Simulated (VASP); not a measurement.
# Be (P6_3/mmc) in VASP: elastic constants with LDA

Aim: the elastic constants of Be with LDA.

Program: VASP 6.6.1. These are calculated values, not measurements. Logs are shortened: lines on timing, memory, paths and dates and some standing lists are left out, and cuts for length are marked.

## 1. The cell of the first run

Symmetry: P6_3/mmc, No. 194, hexagonal system. The conventional cell has a = 2.228 Å, b = 2.228 Å, c = 3.512 Å, α = 90.00°, β = 90.00°, γ = 120.00°. Within 2.9 Å of Be (site symmetry -6m2) lie 12 Be at 2.18 to 2.23 Å.

## 2. Elastic constants, LDA

INCAR

```
SYSTEM = Be
PREC = Accurate
ENCUT = 600
EDIFF = 1E-8
ISMEAR = -1
SIGMA = 0.08
LREAL = .False.
LASPH = .True.
NELM = 80
ALGO = Normal
ISIF = 3
LWAVE = .False.
LCHARG = .False.
NBANDS = 9
IBRION = 6
NFREE = 2
POTIM = 0.015
NSW = 1
```

KPOINTS

```
regular mesh
0
Gamma
  24 24 14
  0 0 0
```

POSCAR

```
Be
1.0
    2.2280546683      0.0000000000      0.0000000000
   -1.1140273342      1.9295519438      0.0000000000
    0.0000000000      0.0000000000      3.5124917384
Be
2
Direct
    0.3333333333      0.6666666667      0.2500000000
    0.6666666667      0.3333333333      0.7500000000
```

Potentials or basis: VASP PAW LDA potentials, release 64 (Be).

Run with:

```sh
$ cat potpaw_LDA.64/Be/POTCAR > POTCAR
$ mpirun -np 1 vasp_std > vasp.out
```

OUTCAR:

```text
SYSTEM = Be
   PREC = Accurate
   ENCUT = 600
   EDIFF = 1E-8
   ISMEAR = -1
   LREAL = .False.
   LASPH = .True.
   NELM = 80
   ISIF = 3
   IBRION = 6
   NFREE = 2
   POTIM = 0.015
   NSW = 1

 ion  position               nearest neighbor table
   1  0.333  0.667  0.250-   2 2.18   2 2.18   2 2.18   2 2.18   2 2.18   2 2.18
   2  0.667  0.333  0.750-   1 2.18   1 2.18   1 2.18   1 2.18   1 2.18   1 2.18

  LATTYP: Found a hexagonal cell.
 ALAT       =     2.2280546683
 C/A-ratio  =     1.5764836422

  Lattice vectors:

 A1 = (   2.2280546683,   0.0000000000,   0.0000000000)
 A2 = (  -1.1140273342,   1.9295519438,   0.0000000000)
 A3 = (   0.0000000000,   0.0000000000,   3.5124917384)

Analysis of symmetry for initial positions (statically):
=====================================================================
 Subroutine PRICEL returns:
 Original cell was already a primitive cell.

 Routine SETGRP: Setting up the symmetry group for a
 hexagonal supercell.

 Subroutine GETGRP returns: Found 24 space group operations
 (whereof 12 operations were pure point group operations)
 out of a pool of 24 trial point group operations.

The static configuration has the point symmetry D_3d.
 The point group associated with its full space group is D_6h.

Analysis of symmetry for dynamics (positions and initial velocities):
=====================================================================
 Subroutine PRICEL returns:
 Original cell was already a primitive cell.

 Routine SETGRP: Setting up the symmetry group for a
 hexagonal supercell.

 Subroutine GETGRP returns: Found 24 space group operations
 (whereof 12 operations were pure point group operations)
 out of a pool of 24 trial point group operations.

The dynamic configuration has the point symmetry D_3d.
 The point group associated with its full space group is D_6h.

 Subroutine INISYM returns: Found 24 space group operations
 (whereof 12 operations are pure point group operations),
 and found     1 'primitive' translations

----------------------------------------------------------------------------------------

                                     Primitive cell

  volume of cell :      15.1007

  direct lattice vectors                    reciprocal lattice vectors
     2.228054668  0.000000000  0.000000000     0.448822021  0.259127515  0.000000000
    -1.114027334  1.929551944  0.000000000     0.000000000  0.518255030  0.000000000
     0.000000000  0.000000000  3.512491738     0.000000000  0.000000000  0.284698179

  length of vectors
     2.228054668  2.228054668  3.512491738     0.518255030  0.518255030  0.284698179

  position of ions in fractional coordinates (direct lattice)
     0.333333333  0.666666667  0.250000000
     0.666666667  0.333333333  0.750000000

  ion indices of the primitive-cell ions
   primitive index   ion index
                 1           1
                 2           2

----------------------------------------------------------------------------------------

 KPOINTS: regular mesh

Automatic generation of k-mesh.
 Grid dimensions read from file:
 generate k-points for:   24   24   14

 Generating k-lattice:

[... 116 lines left out ...]
  --------------------------------------------------------------------------------------
  -------------------------------------------------------------------------------------
  Total        0.0405565      0.0405565      0.0440152     -0.0000000      0.0000000      0.0000000
  in kB        4.3030165      4.3030165      4.6699906     -0.0000000      0.0000000      0.0000000
  external PRESSURE =       4.4253412 kB  Pullay stress =       0.0000000 kB
[... 89 lines left out ...]
  FREE ENERGIE OF THE ION-ELECTRON SYSTEM (eV)
  ---------------------------------------------------
  free  energy   TOTEN  =        -8.4156544744 eV

  energy  without entropy=       -8.4122365418  energy(sigma->0) =       -8.41394551

[... ionic steps 4 to 14 ...]

--------------------------------------- Ionic step       15  -------------------------------------------

 number of electron       4.0000000 magnetization

------------------------ aborting loop because EDIFF is reached ----------------------------------------
[... 67 lines left out ...]
--------------------------------------- Ionic step       17  -------------------------------------------

 number of electron       4.0000000 magnetization

 Free energy of the ion-electron system (eV)
  ---------------------------------------------------
  ext. energy  EPLUGINS =         0.00000000
  ---------------------------------------------------
  free energy    TOTEN  =        -8.41881653 eV

  energy without entropy =       -8.41511280  energy(sigma->0) =       -8.41696466

 E-fermi :   7.1258     XC(G=0): -10.7736

 val. band max:        7.1149573179   @ k =   0.2917   0.2917   0.0714
 cond. band min:       7.1660647530   @ k =   0.2917   0.2500   0.0000
 fundamental gap:      0.0511074351
 Fermi energy:         7.1258129412

 k-point     1 :       0.0000    0.0000    0.0000
  band No.  band energies     occupation
      1      -4.3015      2.00000
      2       2.5312      2.00000
      3       8.5169      0.00000
      4      23.4860      0.00000
      5      23.4860      0.00000
      6      26.4073      0.00000
      7      26.4073      0.00000
      8      28.4653      0.00000
      9      35.1669      0.00000
[... 265 lines left out ...]
 k-point    24 :       0.4583    0.0417    0.0000
  band No.  band energies     occupation
      1       1.8979      2.00000
      2       4.2315      2.00000
      3      10.6986      0.00000
      4      14.0614      0.00000
      5      14.1542      0.00000
      6      15.7683      0.00000
      7      18.6515      0.00000
      8      24.3666      0.00000
      9      27.9660      0.00000

 [... further k-points ...]

------------------------ aborting loop because EDIFF is reached ----------------------------------------

  FORCE on cell =-STRESS in cart. coord.  units (eV):
  Direction    XX          YY          ZZ          XY          YZ          ZX
  --------------------------------------------------------------------------------------
  -------------------------------------------------------------------------------------
  Total        0.0415618      0.0415618      0.0482087     -0.0000000      0.0000000      0.0000000
  in kB        4.4096795      4.4096795      5.1149113     -0.0000000      0.0000000      0.0000000
  external PRESSURE =       4.6447568 kB  Pullay stress =       0.0000000 kB
[... 17 lines left out ...]
  FREE ENERGIE OF THE ION-ELECTRON SYSTEM (eV)
  ---------------------------------------------------
  free  energy   TOTEN  =        -8.4188165274 eV

  energy  without entropy=       -8.4151128015  energy(sigma->0) =       -8.41696466

 INTERNAL STRAIN TENSORS FROM STRAINED CELLS
 ============================================

 INTERNAL STRAIN TENSOR FOR ION    1 for displacements in x,y,z  (eV/Angst):
          X           Y           Z          XY          YZ          ZX
  --------------------------------------------------------------------------------
  x     0.00000    -0.00000    -0.00000    -2.80942    -0.00000     0.00000
  y    -2.80951     2.80800     0.00000    -0.00001     0.00001    -0.00001
  z     0.00000    -0.00000     0.00000     0.00000     0.00018     0.00000

 INTERNAL STRAIN TENSORS FROM DISPLACED ATOMS
 ============================================

 INTERNAL STRAIN TENSOR FOR ION    1 for displacements in x,y,z  (eV/Angst):
          X           Y           Z          XY          YZ          ZX
  --------------------------------------------------------------------------------
  x     0.00000    -0.00000    -0.00000    -2.86875     0.00000     0.00000
  y    -2.86875     2.86875     0.00000    -0.00000     0.00000     0.00000
  z    -0.00000     0.00000    -0.00000     0.00000     0.00000     0.00000

 INTERNAL STRAIN TENSOR FOR ION    2 for displacements in x,y,z  (eV/Angst):
          X           Y           Z          XY          YZ          ZX
  --------------------------------------------------------------------------------
  x    -0.00000     0.00000     0.00000     2.86875     0.00000     0.00000
  y     2.86875    -2.86875    -0.00000     0.00000     0.00000     0.00000
  z     0.00000     0.00000     0.00000     0.00000     0.00000     0.00000

 Eigenvectors and eigenvalues of the dynamical matrix
 ----------------------------------------------------

   1 f  =   21.455170 THz   134.806811 2PiTHz  715.667449 cm-1    88.731415 meV
             X         Y         Z           dx          dy          dz
     -0.000000  1.286368  0.878123     0.000000    0.000000   -0.707107
      1.114027  0.643184  2.634369     0.000000    0.000000    0.707107
[... 16 lines left out ...]
   5 f  =    0.000000 THz     0.000000 2PiTHz    0.000000 cm-1     0.000000 meV
             X         Y         Z           dx          dy          dz
     -0.000000  1.286368  0.878123     0.000000    0.000000    0.707107
      1.114027  0.643184  2.634369     0.000000    0.000000    0.707107

   6 f/i=    0.000000 THz     0.000001 2PiTHz    0.000004 cm-1     0.000001 meV
             X         Y         Z           dx          dy          dz
     -0.000000  1.286368  0.878123    -0.670456    0.224696    0.000000
      1.114027  0.643184  2.634369    -0.670456    0.224696    0.000000

--------------------------------------------------------------------------------------------------------

 ELASTIC MODULI CONTR FROM IONIC RELAXATION (kBar)
 Direction    XX          YY          ZZ          XY          YZ          ZX
 --------------------------------------------------------------------------------
 XX        -229.6663    229.6663      0.0000      0.0000      0.0000      0.0000
 YY         229.6663   -229.6663     -0.0000      0.0000      0.0000      0.0000
 ZZ           0.0000     -0.0000     -0.0000     -0.0000      0.0000      0.0000
 XY           0.0000      0.0000     -0.0000   -229.6663      0.0000      0.0000
 YZ           0.0000      0.0000      0.0000      0.0000      0.0000      0.0000
 ZX           0.0000      0.0000      0.0000      0.0000      0.0000      0.0000
 --------------------------------------------------------------------------------

 TOTAL ELASTIC MODULI (kBar)
 Direction    XX          YY          ZZ          XY          YZ          ZX
 --------------------------------------------------------------------------------
 XX        3009.9843    660.3487    129.3150     -0.0000     -0.0000      0.0000
 YY         660.3487   3009.9843    129.3150     -0.0000      0.0000      0.0000
 ZZ         129.3150    129.3150   4063.8349     -0.0000      0.0000      0.0000
 XY          -0.0000     -0.0000     -0.0000   1174.8178     -0.0000     -0.0000
 YZ          -0.0000      0.0000      0.0000      0.0000   1765.0999     -0.0000
 ZX           0.0000      0.0000      0.0000     -0.0000     -0.0000   1765.0999
 --------------------------------------------------------------------------------
```

It took 37 min on 1 thread of Intel Xeon 8259CL, shared host; peak memory 0.72 GiB.

What came out:

```
Voigt bulk modulus            : 133 GPa
Highest phonon frequency at Γ : 716 cm⁻¹
```

Phonon frequencies in cm⁻¹ (negative: imaginary):
| q point | frequencies |
| --- | --- |
| (0.000, 0.000, 0.000) | 0 0 0 479 479 716 |

Elastic tensor in Voigt notation (GPa, in the Cartesian axes of the cell as first typed):
```
301  66  13   0   0   0
 66 301  13   0   0   0
 13  13 407   0   0   0
  0   0   0 177   0   0
  0   0   0   0 177   0
  0   0   0   0   0 117
```

Clamped-ion elastic tensor (GPa):
```
324  44  13   0   0   0
 44 324  13   0   0   0
 13  13 407   0   0   0
  0   0   0 177   0   0
  0   0   0   0 177   0
  0   0   0   0   0 140
```

Note on the elastic constants: the cell is under a pressure of 0.44 GPa, the mean of the first three numbers on the first "in kB" line of OUTCAR. With IBRION = 6, VASP's tables follow a convention in which the nine constants of the upper-left block (C11, C12, …, C33) lack the cell's pressure, while stability, moduli and sound speeds follow from the slopes of stress against strain, which include it. So 0.44 GPa was added to those nine, and the others, such as C44, are unchanged. The table in the OUTCAR excerpt is as VASP printed it.
